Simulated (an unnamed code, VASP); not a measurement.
CsPtS: VASP beside the unnamed code

```
CELL_PARAMETERS angstrom
3.59923 0.00000 0.00000
0.00000 3.59923 0.00000
0.00000 0.00000 6.26657
ATOMIC_POSITIONS crystal
Cs 0.00000 0.00000 0.00000
Pt 0.00000 0.00000 0.50000
S 0.50000 0.50000 0.50000
```

Alike in both runs: functional PBE; k mesh 14 × 14 × 8; occupations gaussian, width 0.1 eV; no spin polarisation.

The unnamed code relaxed the structure, and its values are those at the end. VASP's run is a single point on that final structure, the one shown.

|  | VASP | unnamed code |
| --- | --- | --- |
| version | VASP 6.6.1 | unnamed code |
| potentials or method | VASP PAW PBE potentials, release 64 (Cs_sv, Pt_sv_GW, S) | scalar-relativistic, plane waves, PAW |
| plane-wave cutoff (eV) | 570 | 420 |
| valence electrons in the cell | 33 | 33 |

```csv
,VASP,unnamed code,unnamed code less VASP
gap on the k mesh at the Fermi level (eV),none,none,-
pressure (GPa),-0.1,0.0,+0.14
```

A gap of «none» marks a metal or a gap that the smearing closes.

Spin-orbit coupling is off throughout.

Time and hardware:

- unnamed code: 22 s of wall time on 1 thread of an Intel Xeon 6975P-C (Granite Rapids), started by `dft run input.yaml --threads 1 --pin off --max-ram 2560MiB --backend cpu --events-out ev --progress --plain --runs-dir out`.

Each run was timed once on a host shared with other jobs, which can slow it. The unnamed code's time covers its whole relaxation, of 3 steps. The unnamed code was a development build. These times show the scale of the cost.
